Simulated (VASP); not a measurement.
# FeGe (P2_13) in VASP: notebook

The runs below take FeGe through single point, with PBE.

All numbers are computed with VASP 6.6.1; they aren't measurements. Logs are shortened: lines on timing, memory, paths and dates and some standing lists are left out, and cuts for length are marked.

## 1. The cell of the first run

It takes space group P2_13 (No. 198, cubic). The conventional cell has a = 4.663 Å, b = 4.663 Å, c = 4.663 Å, α = 90.00°, β = 90.00°, γ = 90.00°. Within 3.1 Å of Fe (site symmetry 3) lie 7 Ge at 2.37 to 2.63 Å and 6 Fe at 2.86 Å. Within 3.1 Å of Ge (site symmetry 3) lie 7 Fe at 2.37 to 2.63 Å and 6 Ge at 2.89 Å.

## 2. Single point, PBE, collinear spin, ferromagnetic start

Input file INCAR:

```
  ALGO = Normal
  EDIFF = 1E-7
  ENCUT = 520
  GGA = PE
  ISIF = 2
  ISMEAR = 0
  ISPIN = 2
  LASPH = T
  LCHARG = F
  LMAXMIX = 4
  LORBIT = 11
  LREAL = F
  LWAVE = F
  MAGMOM = 1.32 1.32 1.32 1.32 0 0 0 0
  NBANDS = 58
  NELM = 150
  PREC = Accurate
  SIGMA = 0.1
```

Input file KPOINTS:

```
k-points
0
Gamma
  8 8 8
```

Input file POSCAR:

```
FeGe
1.0
    4.6629632372      0.0000000000      0.0000000000
    0.0000000000      4.6629632372      0.0000000000
    0.0000000000      0.0000000000      4.6629632372
Fe Ge
4 4
Direct
    0.1348847579      0.1348847579      0.1348847579
    0.3651152421      0.8651152421      0.6348847579
    0.6348847579      0.3651152421      0.8651152421
    0.8651152421      0.6348847579      0.3651152421
    0.8417601527      0.8417601527      0.8417601527
    0.6582398473      0.1582398473      0.3417601527
    0.3417601527      0.6582398473      0.1582398473
    0.1582398473      0.3417601527      0.6582398473
```

Potentials or basis: VASP PAW PBE potentials, release 64 (Fe, Ge_d).

Launch:

```
$ cat potpaw_PBE.64/Fe/POTCAR potpaw_PBE.64/Ge_d/POTCAR > POTCAR
$ mpirun -np 1 vasp_std > vasp.out
```

OUTCAR:

```text
EDIFF = 1E-7
   ENCUT = 520
   GGA = PE
   ISIF = 2
   ISMEAR = 0
   ISPIN = 2
   LASPH = T
   LORBIT = 11
   LREAL = F
   NELM = 150
   PREC = Accurate

 ion  position               nearest neighbor table
   1  0.135  0.135  0.135-   5 2.37   6 2.43   7 2.43   8 2.43   7 2.63   8 2.63   6 2.63   3 2.86
                             4 2.86   2 2.86   2 2.86   4 2.86   3 2.86
   2  0.365  0.865  0.635-   6 2.37   5 2.43   7 2.43   8 2.43   7 2.63   8 2.63   5 2.63   1 2.86
                             1 2.86   3 2.86   3 2.86   4 2.86   4 2.86
   3  0.635  0.365  0.865-   7 2.37   6 2.43   5 2.43   8 2.43   8 2.63   6 2.63   5 2.63   1 2.86
                             4 2.86   2 2.86   2 2.86   4 2.86   1 2.86
   4  0.865  0.635  0.365-   8 2.37   6 2.43   7 2.43   5 2.43   6 2.63   5 2.63   7 2.63   1 2.86
                             3 2.86   2 2.86   1 2.86   2 2.86   3 2.86
   5  0.842  0.842  0.842-   1 2.37   2 2.43   3 2.43   4 2.43   3 2.63   4 2.63   2 2.63   6 2.89
                             7 2.89   8 2.89   6 2.89   8 2.89   7 2.89
   6  0.658  0.158  0.342-   2 2.37   1 2.43   3 2.43   4 2.43   3 2.63   4 2.63   1 2.63   8 2.89
                             5 2.89   5 2.89   7 2.89   7 2.89   8 2.89
   7  0.342  0.658  0.158-   3 2.37   2 2.43   1 2.43   4 2.43   4 2.63   2 2.63   1 2.63   8 2.89
                             5 2.89   8 2.89   6 2.89   6 2.89   5 2.89
   8  0.158  0.342  0.658-   4 2.37   2 2.43   3 2.43   1 2.43   2 2.63   1 2.63   3 2.63   7 2.89
                             5 2.89   7 2.89   5 2.89   6 2.89   6 2.89

  LATTYP: Found a simple cubic cell.
 ALAT       =     4.6629632372

  Lattice vectors:

 A1 = (   4.6629632372,   0.0000000000,   0.0000000000)
 A2 = (   0.0000000000,   4.6629632372,   0.0000000000)
 A3 = (   0.0000000000,   0.0000000000,   4.6629632372)

Analysis of symmetry for initial positions (statically):
=====================================================================
 Subroutine PRICEL returns:
 Original cell was already a primitive cell.

 Routine SETGRP: Setting up the symmetry group for a
 simple cubic supercell.

 Subroutine GETGRP returns: Found 12 space group operations
 (whereof  3 operations were pure point group operations)
 out of a pool of 48 trial point group operations.

The static configuration has the point symmetry C_3 .
 The point group associated with its full space group is T   .

Analysis of symmetry for dynamics (positions and initial velocities):
=====================================================================
 Subroutine PRICEL returns:
 Original cell was already a primitive cell.

 Routine SETGRP: Setting up the symmetry group for a
 simple cubic supercell.

 Subroutine GETGRP returns: Found 12 space group operations
 (whereof  3 operations were pure point group operations)
 out of a pool of 48 trial point group operations.

The dynamic configuration has the point symmetry C_3 .
 The point group associated with its full space group is T   .

Analysis of structural, dynamic, and magnetic symmetry:
=====================================================================
 Subroutine PRICEL returns:
 Original cell was already a primitive cell.

 Routine SETGRP: Setting up the symmetry group for a
 simple cubic supercell.

 Subroutine GETGRP returns: Found 12 space group operations
 (whereof  3 operations were pure point group operations)
 out of a pool of 48 trial point group operations.

The overall configuration has the point symmetry C_3 .
 The point group associated with its full space group is T   .

 Subroutine INISYM returns: Found 12 space group operations
 (whereof  3 operations are pure point group operations),
 and found     1 'primitive' translations

----------------------------------------------------------------------------------------

                                     Primitive cell

  volume of cell :     101.3879

  direct lattice vectors                    reciprocal lattice vectors
     4.662963237  0.000000000  0.000000000     0.214455905  0.000000000  0.000000000
     0.000000000  4.662963237  0.000000000     0.000000000  0.214455905  0.000000000
     0.000000000  0.000000000  4.662963237     0.000000000  0.000000000  0.214455905

  length of vectors
     4.662963237  4.662963237  4.662963237     0.214455905  0.214455905  0.214455905

  position of ions in fractional coordinates (direct lattice)
     0.134884758  0.134884758  0.134884758
     0.365115242  0.865115242  0.634884758
     0.634884758  0.365115242  0.865115242
     0.865115242  0.634884758  0.365115242
     0.841760153  0.841760153  0.841760153
     0.658239847  0.158239847  0.341760153
     0.341760153  0.658239847  0.158239847
     0.158239847  0.341760153  0.658239847

  ion indices of the primitive-cell ions
   primitive index   ion index
                 1           1
                 2           2
                 3           3
                 4           4
                 5           5
                 6           6
                 7           7
                 8           8

----------------------------------------------------------------------------------------

 KPOINTS: k-points

Automatic generation of k-mesh.
 Grid dimensions read from file:
 generate k-points for:    8    8    8

 Generating k-lattice:

  Cartesian coordinates                     Fractional coordinates (reciprocal lattice)
     0.026806988  0.000000000  0.000000000     0.125000000  0.000000000  0.000000000
     0.000000000  0.026806988  0.000000000     0.000000000  0.125000000  0.000000000
     0.000000000  0.000000000  0.026806988     0.000000000  0.000000000  0.125000000

  Length of vectors
     0.026806988  0.026806988  0.026806988

  Shift w.r.t. Gamma in fractional coordinates (k-lattice)
     0.000000000  0.000000000  0.000000000

 Subroutine IBZKPT returns following result:
 ===========================================

 Found     45 irreducible k-points:

 Following reciprocal coordinates:
            Coordinates               Weight
  0.000000  0.000000  0.000000      1.000000
  0.125000  0.000000  0.000000      6.000000
  0.250000  0.000000  0.000000      6.000000
  0.375000  0.000000  0.000000      6.000000
  0.500000  0.000000  0.000000      3.000000
  0.125000  0.125000  0.000000     12.000000
[... 16 lines left out ...]
  0.250000  0.125000  0.125000     24.000000
  0.375000  0.125000  0.125000     24.000000
 [... further k-points ...]
   k-points           NKPTS =     45   k-points in BZ     NKDIM =     45   number of bands    NBANDS=     58
   number of dos      NEDOS =    301   number of ions     NIONS =      8
   total plane-waves  NPLWV =  46656
   dimension x,y,z NGX =    36 NGY =   36 NGZ =   36
   dimension x,y,z NGXF=    72 NGYF=   72 NGZF=   72
   ions per type =               4   4
   NGX,Y,Z   is equivalent  to a cutoff of  12.83, 12.83, 12.83 a.u.
   NGXF,Y,Z  is equivalent  to a cutoff of  25.67, 25.67, 25.67 a.u.
 SYSTEM =  unknown system
   PREC   = accura    normal or accurate (medium, high low for compatibility)
   ISTART =      0    job   : 0-new  1-cont  2-samecut
   ICHARG =      2    charge: 1-file 2-atom 10-const
   ISPIN  =      2    spin polarized calculation?
   LNONCOLLINEAR =      F non collinear calculations
   LSORBIT =      F    spin-orbit coupling
   LASPH  =      T    aspherical Exc in radial PAW
   ENCUT  =  520.0 eV  38.22 Ry    6.18 a.u.   8.67  8.67  8.67*2*pi/ulx,y,z
   NELM   =    150;   NELMIN=  2; NELMDL= -5     # of ELM steps
   EDIFF  = 0.1E-06   stopping-criterion for ELM
   LREAL  =      F    real-space projection
   EDIFFG = 0.1E-05   stopping-criterion for IOM
   NSW    =      0    number of steps for IOM
   IBRION =     -1    ionic relax: 0-MD 1-quasi-New 2-CG
   NFREE  =      0    steps in history (QN), initial steepest desc. (CG)
   ISIF   =      2    stress and relaxation
   ISYM   =      2    0-nonsym 1-usesym 2-fastsym
   POTIM  = 0.5000    time-step for ionic-motion
   TEBEG  =    0.0;   TEEND  =   0.0 temperature during run
   PSTRESS=    0.0 pullay stress
   NELECT =      88.0000    total number of electrons
   NUPDOWN=      -1.0000    fix difference up-down
   EMIN   =  10.00;   EMAX   =-10.00  energy-range for DOS
   EFERMI =   0.00;   METHOD = LEGACY
   ISMEAR =     0;   SIGMA  =   0.10  broadening in eV -4-tet -1-fermi 0-gaus
   EFERMI_NEDOS =   21; number of points for ismear=-14 and -15
   IALGO  =     38    algorithm
   IMIX   =      4    mixing-type and parameters
     AMIX     =   0.40;   BMIX     =  1.00
     AMIX_MAG =   1.60;   BMIX_MAG =  1.00
  volume/ion in A,a.u.               =      12.67        85.52
  Fermi-wavevector in a.u.,A,eV,Ry     =   1.561614  2.951023 33.179694  2.438639
  Thomas-Fermi vector in A             =   2.664654
   LORBIT       =     11    0 simple, 1 ext, 2 COOP (PROOUT), +10 PAW based schemes
   GGA     = PE    functional components
   LHFCALC =     F    Hartree Fock is set to
   AEXX    =    0.0000 exact exchange contribution
   IVDW    =     0    specifies the selected vdW correction
   LEPSILON=     F    determine dielectric tensor
   LRPA    =     F    only Hartree local field effects (RPA)
 spin polarized calculation
 Gauss-broadening in eV      SIGMA  =   0.10
  energy-cutoff  :      520.00
  volume of cell :      101.39
 maximum number of plane-waves:      2800
   NGX = 17   NGY = 17   NGZ = 17

 number of electron      87.9999919 magnetization       4.1941613

 Free energy of the ion-electron system (eV)
  ---------------------------------------------------
  ext. energy  EPLUGINS =         0.00000000
  ---------------------------------------------------
  free energy    TOTEN  =       -51.83167449 eV

  energy without entropy =      -51.79777611  energy(sigma->0) =      -51.81472530

 E-fermi :   8.2014     XC(G=0): -12.9702

 val. band max:        8.2006992837   @ k =   0.3750   0.3750   0.3750
 cond. band min:       8.2082198526   @ k =   0.5000   0.3750   0.2500
 fundamental gap:      0.0075205689
 Fermi energy:         8.2013669388

 spin component 1

 k-point     1 :       0.0000    0.0000    0.0000
  band No.  band energies     occupation
      1     -16.4705      1.00000
      2     -16.4705      1.00000
      3     -16.4705      1.00000
      4     -16.4325      1.00000
      5     -16.4325      1.00000
      6     -16.4325      1.00000
[... 1405 lines left out ...]
     55      13.2064      0.00000
     56      13.4833      0.00000

 [... further k-points ...]

 spin component 2

 k-point     1 :       0.0000    0.0000    0.0000
  band No.  band energies     occupation
      1     -16.4878      1.00000
      2     -16.4878      1.00000
      3     -16.4878      1.00000
      4     -16.4487      1.00000
      5     -16.4487      1.00000
      6     -16.4487      1.00000
[... 1405 lines left out ...]
     55      13.4442      0.00000
     56      13.7018      0.00000

 [... further k-points ...]

 [bands above 56 left out]

------------------------ aborting loop because EDIFF is reached ----------------------------------------

  FORCE on cell =-STRESS in cart. coord.  units (eV):
  Direction    XX          YY          ZZ          XY          YZ          ZX
  --------------------------------------------------------------------------------------
  -------------------------------------------------------------------------------------
  Total        0.1815542      0.1815542      0.1815542      0.0000000      0.0000000     -0.0000000
  in kB        2.8690022      2.8690022      2.8690022      0.0000000      0.0000000     -0.0000000
  external PRESSURE =       2.8690022 kB  Pullay stress =       0.0000000 kB

 VOLUME and BASIS-vectors are now :
 -----------------------------------------------------------------------------
  energy-cutoff  :      520.00
  volume of cell :      101.39
      direct lattice vectors                 reciprocal lattice vectors
     4.662963237  0.000000000  0.000000000     0.214455905  0.000000000  0.000000000
     0.000000000  4.662963237  0.000000000     0.000000000  0.214455905  0.000000000
     0.000000000  0.000000000  4.662963237     0.000000000  0.000000000  0.214455905

 POSITION                                       TOTAL-FORCE (eV/Angst)
 -----------------------------------------------------------------------------------
      0.62896      0.62896      0.62896         0.004339      0.004339      0.004339
      1.70252      4.03400      2.96044        -0.004339     -0.004339      0.004339
      2.96044      1.70252      4.03400         0.004339     -0.004339     -0.004339
      4.03400      2.96044      1.70252        -0.004339      0.004339     -0.004339
      3.92510      3.92510      3.92510        -0.004437     -0.004437     -0.004437
      3.06935      0.73787      1.59362         0.004437      0.004437     -0.004437
      1.59362      3.06935      0.73787        -0.004437      0.004437      0.004437
      0.73787      1.59362      3.06935         0.004437     -0.004437      0.004437
 -----------------------------------------------------------------------------------
    total drift:                               -0.000000      0.000000      0.000000

  FREE ENERGIE OF THE ION-ELECTRON SYSTEM (eV)
  ---------------------------------------------------
  free  energy   TOTEN  =       -51.8316744921 eV

  energy  without entropy=      -51.7977761089  energy(sigma->0) =      -51.81472530

 total charge

# of ion       s       p       d       tot
------------------------------------------
    1        0.380   0.504   6.466   7.351
    2        0.380   0.504   6.466   7.351
    3        0.380   0.504   6.466   7.351
    4        0.380   0.504   6.466   7.351
    5        1.115   1.246  10.120  12.481
    6        1.115   1.246  10.120  12.481
    7        1.115   1.246  10.120  12.481
    8        1.115   1.246  10.120  12.481
--------------------------------------------------
tot          5.982   7.000  66.346  79.327

 magnetization (x)

# of ion       s       p       d       tot
------------------------------------------
    1       -0.000  -0.005   1.166   1.161
    2       -0.000  -0.005   1.166   1.161
    3       -0.000  -0.005   1.166   1.161
    4       -0.000  -0.005   1.166   1.161
    5       -0.011  -0.061  -0.006  -0.078
    6       -0.011  -0.061  -0.006  -0.078
    7       -0.011  -0.061  -0.006  -0.078
    8       -0.011  -0.061  -0.006  -0.078
--------------------------------------------------
tot         -0.047  -0.264   4.641   4.330
```

Run time: 13 min. Hardware: 1 thread of AMD EPYC (Zen 3), shared host; peak memory 0.46 GiB.

What came out:

| Property | Result |
| --- | --- |
| Free energy | -51.8317 eV |
| Pressure | 0.3 GPa |
| Largest force | 0.008 eV/Å |
| Net moment | 4.19 μB per cell |
| Site moments | Fe +1.16; Ge -0.08 μB |
| Valence electrons inside the program's atomic spheres | Fe 7.35; Ge 12.48 |

Forces in eV/Å, atoms in the order of the input:
```
Fe   0.004  0.004  0.004
Fe  -0.004 -0.004  0.004
Fe   0.004 -0.004 -0.004
Fe  -0.004  0.004 -0.004
Ge  -0.004 -0.004 -0.004
Ge   0.004  0.004 -0.004
Ge  -0.004  0.004  0.004
Ge   0.004 -0.004  0.004
```

[end of part 1 of 2]
